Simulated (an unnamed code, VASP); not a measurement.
TaS2 in VASP and in the unnamed code

```
Ta S
1.0
     3.33800    0.00000    0.00000
    -1.66900    2.89080    0.00000
     0.00000    0.00000    5.90220
Ta S
1 2
Direct
  0.00000 0.00000 0.00000
  0.33333 0.66667 0.26146
  0.66667 0.33333 0.73854
```

Alike in both runs: task single point; functional PBE; k mesh 10 × 10 × 4; occupations gaussian, width 0.05 eV; non-collinear spin, spin-orbit coupling.

|  | VASP | unnamed code |
| --- | --- | --- |
| version | VASP 6.6.1 | unnamed code |
| potentials or method | VASP PAW PBE potentials, release 64 (Ta_pv, S) | plane waves, PAW |
| plane-wave cutoff (eV) | 500 | 420 |
| valence electrons in the cell | 23 | 25 |

The unnamed code gave:

| Item | Value |
| --- | --- |
| pressure (GPa) | 2.9 |
| rms of the force components (eV/Å) | 0.008 |

Which values does VASP return?

Pressure (GPa): 3.1; rms of the force components (eV/Å): 0.007.

Atom by atom the forces differ by 0.015 eV/Å (rms over components). With one functional, cell and mesh, what is left measures potentials, basis and numerics. VASP's potentials hold 23 valence electrons a cell and the unnamed code's 25, so a difference there can come from the potentials and not from the codes.

Cost of the runs:

|  | VASP | unnamed code |
| --- | --- | --- |
| wall time | not given | 28 s |
| run on | 1 core | 4 threads |
| processor | virtual AMD Turin | Arm Neoverse V2 |
| launch command | `mpirun -np 1 vasp_ncl > vasp.out` | `dft run input.yaml --threads 4 --pin off --max-ram 9216MiB --backend cpu --events-out ev --progress --plain --runs-dir out` |

Each time is that of a single run on a host shared with other jobs, which can slow it. A run may also have computed things that aren't shown. The unnamed code was a development build. These times show the scale of the cost.
